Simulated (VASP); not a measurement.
A run of VASP 6.6.1 is set up as follows.

Contents of INCAR:

```
PREC = Accurate
ENCUT = 600
EDIFF = 1E-6
ISMEAR = -1
SIGMA = 0.1
LREAL = F
LASPH = T
NELM = 120
ALGO = Normal
ISIF = 2
LWAVE = F
LCHARG = F
GGA = CA
NBANDS = 8
GGA_COMPAT = F
```

File KPOINTS:

```
Automatic mesh
0
Gamma
  22 22 22
```

Contents of POSCAR:

```
C
1.0
    1.6338858706      0.0000000000      0.0000000000
    0.0000000000      1.6338858706      0.0000000000
    0.0000000000      0.0000000000      1.6338858706
C
1
Direct
    0.0000000000      0.0000000000      0.0000000000
```

Potentials or basis: VASP PAW LDA potentials, release 64 (C).

Run with:

```sh
$ cat potpaw_LDA.64/C/POTCAR > POTCAR
$ mpirun -np 1 vasp_std > vasp.out
```

Question: Predict the band gap on the k mesh.

Answer: Zero (bands 2 and 3 overlap by 12.70 eV).

Question: Estimate the pressure.

Answer: 111.3 GPa.

Caveat: the cell stands under pressure.

Time and hardware: the LDA single point behind this took 6.1 s on one MPI rank of Intel Xeon 8481C. The host was shared with other jobs.
